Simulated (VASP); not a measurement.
# Ga2PtCl4 (I4/mmm) in VASP: single point with PBE

Aim: the single point of Ga2PtCl4 with PBE.

All numbers are computed with VASP 6.6.1; they aren't measurements. Logs are shortened: lines on timing, memory, paths and dates and some standing lists are left out, and cuts for length are marked.

## 1. The cell of the first run

Symmetry: I4/mmm, No. 139, tetragonal system. The conventional cell has a = 7.138 Å, b = 7.138 Å, c = 6.658 Å, α = 90.00°, β = 90.00°, γ = 90.00°. Ga (site symmetry -4m2) has 4 Cl at 2.52 Å and 2 Ga at 3.33 Å within 3.4 Å. Pt (site symmetry 4/mmm) has 8 Cl at 3.02 Å and 8 Ga at 3.94 Å within 4.0 Å. Cl (site symmetry 2/m) has 2 Ga at 2.52 Å and 2 Pt at 3.02 Å and 2 Cl at 3.33 Å within 3.4 Å.

The cell was generated, and may not be a known phase.

## 2. Single point, PBE

File INCAR:

```
PREC = Accurate
ENCUT = 500
EDIFF = 1E-6
ISMEAR = 0
SIGMA = 0.15
LREAL = False
LASPH = True
NELM = 120
ALGO = Normal
ISIF = 2
LWAVE = False
LCHARG = False
GGA = PE
NBANDS = 41
GGA_COMPAT = False
```

File KPOINTS:

```
Automatic mesh
0
Gamma
  3 3 3
```

File POSCAR:

```
Ga2PtCl4
1.0
   -3.5688917484      3.5688917484      3.3289888908
    3.5688917484     -3.5688917484      3.3289888908
    3.5688917484      3.5688917484     -3.3289888908
Ga Pt Cl
2 1 4
Direct
    0.7500000000      0.2500000000      0.5000000000
    0.2500000000      0.7500000000      0.5000000000
    0.0000000000      0.0000000000      0.0000000000
    0.5000000000      0.5000000000      0.5000000000
    0.0000000000      0.0000000000      0.5000000000
    0.5000000000      0.0000000000      0.0000000000
    0.0000000000      0.5000000000      0.0000000000
```

Potentials or basis: VASP PAW PBE potentials, release 64 (Ga_d, Pt, Cl).

The run is started by

```console
$ cat potpaw_PBE.64/Ga_d/POTCAR potpaw_PBE.64/Pt/POTCAR potpaw_PBE.64/Cl/POTCAR > POTCAR
$ mpirun -np 1 vasp_std > vasp.out
```

OUTCAR:

```text
PREC = Accurate
   ENCUT = 500
   EDIFF = 1E-6
   ISMEAR = 0
   LREAL = False
   LASPH = True
   NELM = 120
   ISIF = 2
   GGA = PE

 ion  position               nearest neighbor table
   1  0.750  0.250  0.500-   4 2.52   5 2.52   7 2.52   6 2.52
   2  0.250  0.750  0.500-   4 2.52   5 2.52   6 2.52   7 2.52
   3  0.000  0.000  0.000-   4 3.02   5 3.02   6 3.02   7 3.02   5 3.02   7 3.02   6 3.02   4 3.02

   4  0.500  0.500  0.500-   1 2.52   2 2.52   3 3.02   3 3.02
   5  0.000  0.000  0.500-   1 2.52   2 2.52   3 3.02   3 3.02
   6  0.500  0.000  0.000-   1 2.52   2 2.52   3 3.02   3 3.02
   7  0.000  0.500  0.000-   2 2.52   1 2.52   3 3.02   3 3.02

  LATTYP: Found a body centered tetragonal cell.
 ALAT       =     7.1377834968
 C/A-ratio  =     0.9327794524

  Lattice vectors:

 A1 = (  -3.5688917484,   3.5688917484,   3.3289888908)
 A2 = (   3.5688917484,  -3.5688917484,   3.3289888908)
 A3 = (   3.5688917484,   3.5688917484,  -3.3289888908)

Analysis of symmetry for initial positions (statically):
=====================================================================
 Subroutine PRICEL returns:
 Original cell was already a primitive cell.

 Routine SETGRP: Setting up the symmetry group for a
 body centered tetragonal supercell.

 Subroutine GETGRP returns: Found 16 space group operations
 (whereof 16 operations were pure point group operations)
 out of a pool of 16 trial point group operations.

The static configuration has the point symmetry D_4h.

Analysis of symmetry for dynamics (positions and initial velocities):
=====================================================================
 Subroutine PRICEL returns:
 Original cell was already a primitive cell.

 Routine SETGRP: Setting up the symmetry group for a
 body centered tetragonal supercell.

 Subroutine GETGRP returns: Found 16 space group operations
 (whereof 16 operations were pure point group operations)
 out of a pool of 16 trial point group operations.

The dynamic configuration has the point symmetry D_4h.

 Subroutine INISYM returns: Found 16 space group operations
 (whereof 16 operations are pure point group operations),
 and found     1 'primitive' translations

----------------------------------------------------------------------------------------

                                     Primitive cell

  volume of cell :     169.6052

  direct lattice vectors                    reciprocal lattice vectors
    -3.568891748  3.568891748  3.328988891     0.000000000  0.140099514  0.150195755
     3.568891748 -3.568891748  3.328988891     0.140099514  0.000000000  0.150195755
     3.568891748  3.568891748 -3.328988891     0.140099514  0.140099514  0.000000000

  length of vectors
     6.046167684  6.046167684  6.046167684     0.205393862  0.205393862  0.198130633

  position of ions in fractional coordinates (direct lattice)
     0.750000000  0.250000000  0.500000000
     0.250000000  0.750000000  0.500000000
     0.000000000  0.000000000  0.000000000
     0.500000000  0.500000000  0.500000000
     0.000000000  0.000000000  0.500000000
     0.500000000  1.000000000  0.000000000
     1.000000000  0.500000000  0.000000000

  ion indices of the primitive-cell ions
   primitive index   ion index
                 1           1
                 2           2
                 3           3
                 4           4
                 5           5
                 6           6
                 7           7

----------------------------------------------------------------------------------------

 KPOINTS: Automatic mesh

Automatic generation of k-mesh.
 Grid dimensions read from file:
 generate k-points for:    3    3    3

 Generating k-lattice:

  Cartesian coordinates                     Fractional coordinates (reciprocal lattice)
     0.000000000  0.046699838  0.050065252     0.333333333 -0.000000000  0.000000000
     0.046699838  0.000000000  0.050065252    -0.000000000  0.333333333  0.000000000
     0.046699838  0.046699838  0.000000000     0.000000000  0.000000000  0.333333333

  Length of vectors
     0.068464621  0.068464621  0.066043544

  Shift w.r.t. Gamma in fractional coordinates (k-lattice)
     0.000000000  0.000000000  0.000000000

 Subroutine IBZKPT returns following result:
 ===========================================

 Found      6 irreducible k-points:

 Following reciprocal coordinates:
            Coordinates               Weight
  0.000000  0.000000  0.000000      1.000000
  0.333333  0.000000 -0.000000      8.000000
  0.333333  0.333333 -0.000000      8.000000
 -0.333333  0.333333  0.000000      4.000000
 -0.333333  0.333333  0.333333      4.000000
 -0.333333 -0.333333  0.333333      2.000000
   k-points           NKPTS =      6   k-points in BZ     NKDIM =      6   number of bands    NBANDS=     41
   number of dos      NEDOS =    301   number of ions     NIONS =      7
   total plane-waves  NPLWV = 110592
   dimension x,y,z NGX =    48 NGY =   48 NGZ =   48
   dimension x,y,z NGXF=    96 NGYF=   96 NGZF=   96
   ions per type =               2   1   4
   NGX,Y,Z   is equivalent  to a cutoff of  13.20, 13.20, 13.20 a.u.
   NGXF,Y,Z  is equivalent  to a cutoff of  26.40, 26.40, 26.40 a.u.
 SYSTEM =  unknown system
   PREC   = accura    normal or accurate (medium, high low for compatibility)
   ISTART =      0    job   : 0-new  1-cont  2-samecut
   ICHARG =      2    charge: 1-file 2-atom 10-const
   ISPIN  =      1    spin polarized calculation?
   LNONCOLLINEAR =      F non collinear calculations
   LSORBIT =      F    spin-orbit coupling
   LASPH  =      T    aspherical Exc in radial PAW
   ENCUT  =  500.0 eV  36.75 Ry    6.06 a.u.  11.02 11.02 11.02*2*pi/ulx,y,z
   NELM   =    120;   NELMIN=  2; NELMDL= -5     # of ELM steps
   EDIFF  = 0.1E-05   stopping-criterion for ELM
   LREAL  =      F    real-space projection
   EDIFFG = 0.1E-04   stopping-criterion for IOM
   NSW    =      0    number of steps for IOM
   IBRION =     -1    ionic relax: 0-MD 1-quasi-New 2-CG
   NFREE  =      0    steps in history (QN), initial steepest desc. (CG)
   ISIF   =      2    stress and relaxation
   ISYM   =      2    0-nonsym 1-usesym 2-fastsym
   POTIM  = 0.5000    time-step for ionic-motion
   TEBEG  =    0.0;   TEEND  =   0.0 temperature during run
   PSTRESS=    0.0 pullay stress
   NELECT =      64.0000    total number of electrons
   NUPDOWN=      -1.0000    fix difference up-down
   EMIN   =  10.00;   EMAX   =-10.00  energy-range for DOS
   EFERMI =   0.00;   METHOD = LEGACY
   ISMEAR =     0;   SIGMA  =   0.15  broadening in eV -4-tet -1-fermi 0-gaus
   EFERMI_NEDOS =   21; number of points for ismear=-14 and -15
   IALGO  =     38    algorithm
   IMIX   =      4    mixing-type and parameters
     AMIX     =   0.40;   BMIX     =  1.00
     AMIX_MAG =   1.60;   BMIX_MAG =  1.00
  volume/ion in A,a.u.               =      24.23       163.51
  Fermi-wavevector in a.u.,A,eV,Ry     =   1.183010  2.235565 19.041530  1.399513
  Thomas-Fermi vector in A             =   2.319253
   LORBIT       =      0    0 simple, 1 ext, 2 COOP (PROOUT), +10 PAW based schemes
   GGA     = PE    functional components
   LHFCALC =     F    Hartree Fock is set to
   AEXX    =    0.0000 exact exchange contribution
   IVDW    =     0    specifies the selected vdW correction
   LEPSILON=     F    determine dielectric tensor
   LRPA    =     F    only Hartree local field effects (RPA)
 non-spin polarized calculation
 Gauss-broadening in eV      SIGMA  =   0.15
  energy-cutoff  :      500.00
  volume of cell :      169.61
 maximum number of plane-waves:      4324
 NGX is ok and might be reduce to    48

 number of electron      64.0000007 magnetization

 Free energy of the ion-electron system (eV)
  ---------------------------------------------------
  ext. energy  EPLUGINS =         0.00000000
  ---------------------------------------------------
  free energy    TOTEN  =       -19.39694364 eV

  energy without entropy =      -19.25686003  energy(sigma->0) =      -19.32690183

 E-fermi :   2.6989     XC(G=0):  -9.0823

 val. band max:        2.6935763487   @ k =   0.3333   0.0000  -0.0000
 cond. band min:       2.6989748467   @ k =  -0.3333   0.3333   0.0000
 fundamental gap:      0.0053984980
 Fermi energy:         2.6988900897

 k-point     1 :       0.0000    0.0000    0.0000
  band No.  band energies     occupation
      1     -13.1609      2.00000
      2     -12.8275      2.00000
      3     -12.2750      2.00000
      4     -12.2750      2.00000
      5     -11.9536      2.00000
      6     -11.9348      2.00000
[... 33 lines left out ...]
     40      10.2549      0.00000
     41      10.2596      0.00000

 k-point     2 :       0.3333    0.0000   -0.0000
  band No.  band energies     occupation
      1     -12.9642      2.00000
      2     -12.7376      2.00000
      3     -12.5414      2.00000
      4     -12.4960      2.00000
      5     -11.9259      2.00000
      6     -11.9256      2.00000
[... 33 lines left out ...]
     40       9.0419      0.00000
     41       9.6912      0.00000

 k-point     3 :       0.3333    0.3333   -0.0000
  band No.  band energies     occupation
      1     -12.8282      2.00000
      2     -12.7814      2.00000
      3     -12.5688      2.00000
      4     -12.5149      2.00000
      5     -11.9817      2.00000
      6     -11.9258      2.00000
[... 33 lines left out ...]
     40       9.0079      0.00000
     41       9.3302      0.00000

 k-point     4 :      -0.3333    0.3333    0.0000
  band No.  band energies     occupation
      1     -13.0010      2.00000
      2     -12.7394      2.00000
      3     -12.6300      2.00000
      4     -12.2737      2.00000
      5     -11.9445      2.00000
      6     -11.9361      2.00000
[... 33 lines left out ...]
     40       9.6402      0.00000
     41       9.8409      0.00000

 k-point     5 :      -0.3333    0.3333    0.3333
  band No.  band energies     occupation
      1     -12.7921      2.00000
      2     -12.7037      2.00000
      3     -12.7024      2.00000
      4     -12.5719      2.00000
      5     -11.9625      2.00000
      6     -11.9325      2.00000
[... 33 lines left out ...]
     40       8.9842      0.00000
     41       9.1834      0.00000

 k-point     6 :      -0.3333   -0.3333    0.3333
  band No.  band energies     occupation
      1     -12.8944      2.00000
      2     -12.6702      2.00000
      3     -12.5499      2.00000
      4     -12.5499      2.00000
      5     -11.9895      2.00000
      6     -11.9578      2.00000
[... 33 lines left out ...]
     40       8.4440      0.00000
     41       8.8900      0.00000

------------------------ aborting loop because EDIFF is reached ----------------------------------------

  FORCE on cell =-STRESS in cart. coord.  units (eV):
  Direction    XX          YY          ZZ          XY          YZ          ZX
  --------------------------------------------------------------------------------------
  -------------------------------------------------------------------------------------
  Total       -0.0320801     -0.0320801      0.2970564      0.0000000     -0.0000000      0.0000000
  in kB       -0.3030451     -0.3030451      2.8061472      0.0000000     -0.0000000      0.0000000
  external PRESSURE =       0.7333523 kB  Pullay stress =       0.0000000 kB

 VOLUME and BASIS-vectors are now :
 -----------------------------------------------------------------------------
  energy-cutoff  :      500.00
  volume of cell :      169.61
      direct lattice vectors                 reciprocal lattice vectors
    -3.568891748  3.568891748  3.328988891     0.000000000  0.140099514  0.150195755
     3.568891748 -3.568891748  3.328988891     0.140099514  0.000000000  0.150195755
     3.568891748  3.568891748 -3.328988891     0.140099514  0.140099514  0.000000000

 POSITION                                       TOTAL-FORCE (eV/Angst)
 -----------------------------------------------------------------------------------
      0.00000      3.56889      1.66449        -0.000000      0.000000     -0.000000
      3.56889      0.00000      1.66449         0.000000     -0.000000     -0.000000
      0.00000      0.00000      0.00000        -0.000000     -0.000000      0.000000
      1.78445      1.78445      1.66449        -0.000000     -0.000000      0.000000
      1.78445      1.78445     -1.66449        -0.000000     -0.000000      0.000000
     -1.78445      1.78445      1.66449        -0.000000     -0.000000      0.000000
      1.78445     -1.78445      1.66449        -0.000000     -0.000000      0.000000
 -----------------------------------------------------------------------------------
    total drift:                                0.000000      0.000000     -0.000000

  FREE ENERGIE OF THE ION-ELECTRON SYSTEM (eV)
  ---------------------------------------------------
  free  energy   TOTEN  =       -19.3969436352 eV

  energy  without entropy=      -19.2568600316  energy(sigma->0) =      -19.32690183
```

Wall time 1.7 min (1 thread of Intel Xeon (Emerald Rapids), shared host); peak memory 0.33 GiB.

What came out:

- Free energy: -19.3969 eV
- Pressure: 0.1 GPa
- Band gap on the k mesh: zero (bands 32 and 33 overlap by 0.18 eV)

Caveat: the k points lie up to 0.43 Å⁻¹ apart; spin-orbit coupling is left out, which moves the levels of the heavy elements.
